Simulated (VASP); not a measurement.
# BAs in VASP: notebook, part 2 of 2

VASP 6.6.1. Earlier steps stand in the parts before.

### Step 3. Single point, PBE+D3(BJ)

Input file INCAR:

```
SYSTEM = BAs
PREC = Accurate
ENCUT = 420
EDIFF = 1E-6
ISMEAR = 0
SIGMA = 0.05
LREAL = .False.
LASPH = .True.
NELM = 120
ALGO = Normal
ISIF = 2
LWAVE = .False.
LCHARG = .False.
LDIPOL = .True.
IDIPOL = 3
DIPOL = 0.5 0.5 0.357
GGA = PE
IVDW = 12
NBANDS = 16
GGA_COMPAT = .False.
NELMDL = -8
```

Input file KPOINTS:

```
regular mesh
0
Gamma
  9 9 1
  0 0 0
```

Input file POSCAR:

```
BAs
1.0
    3.3752581598      0.0000000000      0.0000000000
   -1.6876290799      2.9230593107      0.0000000000
    0.0000000000      0.0000000000     17.5000000000
B As
2 2
Direct
    0.3333333333      0.6666666667      0.2571428571
    1.0000000000      0.0000000000      0.4571428571
    0.6666666667      0.3333333333      0.2571428571
    1.3333333333     -0.3333333333      0.4571428571
```

Potentials or basis: VASP PAW PBE potentials, release 64 (B, As).

Launch:

```
cat potpaw_PBE.64/B/POTCAR potpaw_PBE.64/As/POTCAR > POTCAR
mpirun -np 1 vasp_std > vasp.out
```

OUTCAR:

```text
SYSTEM = BAs
   PREC = Accurate
   ENCUT = 420
   EDIFF = 1E-6
   ISMEAR = 0
   LREAL = .False.
   LASPH = .True.
   NELM = 120
   ISIF = 2
   GGA = PE
   IVDW = 12
   NELMDL = -8
 IVDW          = 12

 ion  position               nearest neighbor table
   1  0.333  0.667  0.257-   3 1.95   3 1.95   3 1.95
   2  0.000  0.000  0.457-   4 1.95   4 1.95   4 1.95
   3  0.667  0.333  0.257-   1 1.95   1 1.95   1 1.95
   4  0.333  0.667  0.457-   2 1.95   2 1.95   2 1.95

  LATTYP: Found a hexagonal cell.
 ALAT       =     3.3752581598
 C/A-ratio  =     5.1847885914

  Lattice vectors:

 A1 = (   3.3752581598,   0.0000000000,   0.0000000000)
 A2 = (  -1.6876290799,   2.9230593107,   0.0000000000)
 A3 = (   0.0000000000,   0.0000000000,  17.5000000000)

Analysis of symmetry for initial positions (statically):
=====================================================================
 Subroutine PRICEL returns:
 Original cell was already a primitive cell.

 Routine SETGRP: Setting up the symmetry group for a
 hexagonal supercell.

 Subroutine GETGRP returns: Found  6 space group operations
 (whereof  6 operations were pure point group operations)
 out of a pool of 24 trial point group operations.

The static configuration has the point symmetry C_3v.

Analysis of symmetry for dynamics (positions and initial velocities):
=====================================================================
 Subroutine PRICEL returns:
 Original cell was already a primitive cell.

 Routine SETGRP: Setting up the symmetry group for a
 hexagonal supercell.

 Subroutine GETGRP returns: Found  6 space group operations
 (whereof  6 operations were pure point group operations)
 out of a pool of 24 trial point group operations.

The dynamic configuration has the point symmetry C_3v.

 Subroutine INISYM returns: Found  6 space group operations
 (whereof  6 operations are pure point group operations),
 and found     1 'primitive' translations
[... 113 lines left out ...]
   AEXX    =    0.0000 exact exchange contribution
   IVDW    =    12    specifies the selected vdW correction
   LEPSILON=     F    determine dielectric tensor
   LRPA    =     F    only Hartree local field effects (RPA)
 non-spin polarized calculation
 Gauss-broadening in eV      SIGMA  =   0.05
  energy-cutoff  :      420.00
  volume of cell :      172.66
 maximum number of plane-waves:      3407
 NGX is ok and might be reduce to    24
   NGX = 11   NGY = 11   NGZ = 59

 dipolmoment           0.000000      0.000000      0.011810 electrons x Angstroem

 number of electron      15.9999999 magnetization

 dipolmoment           0.000000      0.000000     -0.010407 electrons x Angstroem

 Free energy of the ion-electron system (eV)
  ---------------------------------------------------
  ext. energy  EPLUGINS =         0.00000000
  ---------------------------------------------------
  free energy    TOTEN  =       -21.22283932 eV

  energy without entropy =      -21.22283932  energy(sigma->0) =      -21.22283932

 E-fermi :  -1.3066     XC(G=0):  -4.3477

 val. band max:       -1.5589695628   @ k =   0.3333   0.3333   0.0000
 cond. band min:      -0.9611288456   @ k =   0.3333   0.3333   0.0000
 fundamental gap:      0.5978407172
 Fermi energy:        -1.3065947250

 k-point     1 :       0.0000    0.0000    0.0000
  band No.  band energies     occupation
      1     -15.6064      2.00000
      2     -15.2594      2.00000
      3      -6.3036      2.00000
      4      -4.6699      2.00000
      5      -3.1752      2.00000
      6      -3.1752      2.00000
[... 205 lines left out ...]
      3      -9.5685      2.00000
      4      -9.4128      2.00000
      5      -7.6809      2.00000
      6      -7.5037      2.00000
[... 8 lines left out ...]
     15       7.0076      0.00000
     16       7.1048      0.00000

------------------------ aborting loop because EDIFF is reached ----------------------------------------

 vacuum level on the upper side and lower side of the slab       (xc-potential included)        -0.308        -0.131

 Edisp (eV)   -0.76892

 E8    (eV) :    -0.3171

  FORCE on cell =-STRESS in cart. coord.  units (eV):
  Direction    XX          YY          ZZ          XY          YZ          ZX
  --------------------------------------------------------------------------------------
  -------------------------------------------------------------------------------------
  Total       0.14985     0.14985     0.25513     0.00000     0.00000    -0.00000
  in kB       1.39055     1.39055     2.36745     0.00000     0.00000    -0.00000
  external pressure =        1.72 kB  Pullay stress =        0.00 kB

 VOLUME and BASIS-vectors are now :
 -----------------------------------------------------------------------------
  energy-cutoff  :      420.00
  volume of cell :      172.66
      direct lattice vectors                 reciprocal lattice vectors
     3.375258160  0.000000000  0.000000000     0.296273634  0.171053662  0.000000000
    -1.687629080  2.923059311  0.000000000     0.000000000  0.342107324  0.000000000
     0.000000000  0.000000000 17.500000000     0.000000000  0.000000000  0.057142857

 POSITION                                       TOTAL-FORCE (eV/Angst)
 -----------------------------------------------------------------------------------
     -0.00000      1.94871      4.50000         0.000000     -0.000000      0.021798
      0.00000      0.00000      8.00000        -0.000000      0.000000      0.099390
      1.68763      0.97435      4.50000         0.000000      0.000000     -0.100669
     -0.00000      1.94871      8.00000        -0.000000      0.000000     -0.020519
 -----------------------------------------------------------------------------------
    total drift:                                0.000001     -0.000001      0.000193

  FREE ENERGIE OF THE ION-ELECTRON SYSTEM (eV)
  ---------------------------------------------------
  free  energy   TOTEN  =       -21.9917598916 eV

  energy  without entropy=      -21.9917598916  energy(sigma->0) =      -21.99175989

 vacuum level on the upper side and lower side of the slab         3.125         3.310
```

stdout:

```text
POSCAR found type information on POSCAR B As
 POSCAR found :  2 types and       4 ions
 scaLAPACK will be used
 LDA part: xc-table for (Slater+PW92), standard interpolation
 POSCAR, INCAR and KPOINTS ok, starting setup
 FFT: planning ... GRIDC
 FFT: planning ... GRID_SOFT
 FFT: planning ... GRID
 WAVECAR not read
 entering main loop
```

Run time: 76 s. Hardware: 1 thread of Intel Xeon 8259CL, shared host; peak memory 0.25 GiB.

Results:

- Free energy: -21.9918 eV
- Largest force: 0.101 eV/Å
- Band gap on the k mesh: 0.60 eV, direct
- Dispersion energy per atom: -0.192 eV

Forces on the atoms (eV/Å):
```
B    0.000  0.000  0.022
B    0.000  0.000  0.099
As   0.000  0.000 -0.101
As   0.000  0.000 -0.021
```

### Step 4. Single point, PBE+D3(BJ)

Input file INCAR:

```
SYSTEM = BAs
PREC = Accurate ; ENCUT = 420
EDIFF = 1E-6 ; ISMEAR = 0
SIGMA = 0.05 ; LREAL = .False.
LASPH = .True. ; NELM = 120
ALGO = Normal ; ISIF = 2
LWAVE = .False. ; LCHARG = .False.
LDIPOL = .True. ; IDIPOL = 3
DIPOL = 0.5 0.5 0.377 ; GGA = PE
IVDW = 12 ; NBANDS = 16
GGA_COMPAT = .False. ; NELMDL = -8
```

Input file KPOINTS:

```
Automatic mesh
0
Gamma
  9 9 1
  0 0 0
```

Input file POSCAR:

```
BAs
1.0
    3.3752581598      0.0000000000      0.0000000000
   -1.6876290799      2.9230593107      0.0000000000
    0.0000000000      0.0000000000     17.5000000000
B As
2 2
Direct
    0.3333333333      0.6666666667      0.2571428571
    1.0000000000      0.0000000000      0.4960000000
    0.6666666667      0.3333333333      0.2571428571
    1.3333333333     -0.3333333333      0.4960000000
```

Launch:

```
cat potpaw_PBE.64/B/POTCAR potpaw_PBE.64/As/POTCAR > POTCAR
mpirun -np 1 vasp_std > vasp.out
```

Wall time 76 s (1 thread of Intel Xeon 8259CL, shared host); peak memory 0.25 GiB.

It converged, with:

```yaml
Free_energy: -21.9619 eV
Largest_force: 0.087 eV/Å
Band_gap_on_the_k_mesh: 0.65 eV, direct
Dispersion_energy_per_atom: -0.170 eV
```

Forces on the atoms (eV/Å):
```
B    0.000  0.000  0.034
B    0.000  0.000 -0.010
As   0.000  0.000  0.063
As   0.000  0.000 -0.087
```

Levels at points of the mesh, in eV from the valence-band top:
```tsv
k point	band 5	band 6	band 7	band 8	band 9	band 10	band 11	band 12
(0.00, 0.00, 0.00)	-1.60	-1.60	-1.50	-1.50	3.51	3.76	3.90	4.34
```

### Step 5. Single point, PBE+D3(BJ)

Input file INCAR:

```
SYSTEM = BAs
PREC = Accurate
ENCUT = 420
EDIFF = 1E-6
ISMEAR = 0
SIGMA = 0.05
LREAL = .False.
LASPH = .True.
NELM = 120
ALGO = Normal
ISIF = 2
LWAVE = .False.
LCHARG = .True.
LDIPOL = .True.
IDIPOL = 3
DIPOL = 0.5 0.5 0.350
GGA = PE
IVDW = 12
LELF = .True.
LVHAR = .True.
LVACPOTAV = .True.
NBANDS = 16
GGA_COMPAT = .False.
NELMDL = -8
```

Input file KPOINTS:

```
regular mesh
0
Gamma
  9 9 1
  0 0 0
```

Input file POSCAR:

```
BAs
1.0
    3.3752581598      0.0000000000      0.0000000000
   -1.6876290799      2.9230593107      0.0000000000
    0.0000000000      0.0000000000     17.5000000000
B As
2 2
Direct
    0.3333333333      0.6666666667      0.2571428571
    1.0000000000      0.0000000000      0.4428571429
    0.6666666667      0.3333333333      0.2571428571
    1.3333333333     -0.3333333333      0.4428571429
```

Launch:

```
cat potpaw_PBE.64/B/POTCAR potpaw_PBE.64/As/POTCAR > POTCAR
mpirun -np 1 vasp_std > vasp.out
```

It took 86 s on 1 thread of Intel Xeon 8259CL, shared host; peak memory 0.25 GiB.

The run converged. Its results:

- Free energy: -21.9462 eV
- Largest force: 0.304 eV/Å
- Band gap on the k mesh: 0.59 eV, direct
- Dispersion energy per atom: -0.202 eV

Forces on the atoms (eV/Å):
```
B    0.000  0.000 -0.006
B    0.000  0.000  0.224
As   0.000  0.000 -0.304
As   0.000  0.000  0.086
```

Levels at points of the mesh, in eV from the valence-band top:
| k point | band 5 | band 6 | band 7 | band 8 | band 9 | band 10 | band 11 | band 12 |
| --- | --- | --- | --- | --- | --- | --- | --- | --- |
| (0.00, 0.00, 0.00) | -1.62 | -1.62 | -1.41 | -1.41 | 3.59 | 3.89 | 4.06 | 4.59 |
